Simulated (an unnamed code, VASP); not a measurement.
LiZnF3: VASP beside the unnamed code

```
Li Zn F
1.0
     2.48452    1.43444    5.27443
    -2.48452    1.43444    5.27443
     0.00000   -2.86888    5.27443
Li Zn F
2 2 6
Direct
  0.25000 0.25000 0.25000
  0.75000 0.75000 0.75000
  0.00000 0.00000 0.00000
  0.50000 0.50000 0.50000
  0.52452 0.25000 0.97548
  0.25000 0.97548 0.52452
  0.02452 0.47548 0.75000
  0.97548 0.52452 0.25000
  0.47548 0.75000 0.02452
  0.75000 0.02452 0.47548
```

Change from the starting cell: species swapped into the FeCO3 type (R-3c, No. 167).

Alike in both runs: task relaxation of cell and atoms; functional PBE; k mesh 3 × 3 × 3; occupations gaussian, width 0.15 eV; no spin polarisation.

|  | VASP | unnamed code |
| --- | --- | --- |
| version | VASP 6.6.1 | unnamed code |
| potentials or method | VASP PAW PBE potentials, release 64 (Li_sv, Zn, F), cutoff 600 eV | scalar-relativistic, plane waves, PAW |
| valence electrons in the cell | 72 | 72 |

VASP gave:

* gap on the k mesh at the Fermi level, each at its own relaxed structure (eV): 4.17
* relaxed volume (Å³/atom): 11.23
* relaxed cell length with the largest relative difference (Å): 5.664

Which values does the unnamed code return?

gap on the k mesh at the Fermi level, each at its own relaxed structure (eV): 4.21; relaxed volume (Å³/atom): 11.23; relaxed cell length with the largest relative difference (Å): 5.608.

The k mesh is coarse, so the values compare programs but aren't converged. Noted on VASP's run: the cutoff is short for stress, so the pressure is rough.

Cost of the runs:

|  | VASP | unnamed code |
| --- | --- | --- |
| wall time | not given | 19 s |
| run on | 1 core | 1 thread |
| processor | Intel Xeon Platinum 8259CL (Skylake/Cascade Lake) | Arm Neoverse V2 |
| launch command | `mpirun -np 1 vasp_std > vasp.out` | `dft run input.yaml --threads 1 --pin off --max-ram 2560MiB --backend cpu --events-out ev --progress --plain --runs-dir out` |

Each time is that of a single run on a host shared with other jobs, which can slow it. The unnamed code's time covers its whole relaxation, of 8 steps. The unnamed code was a development build.
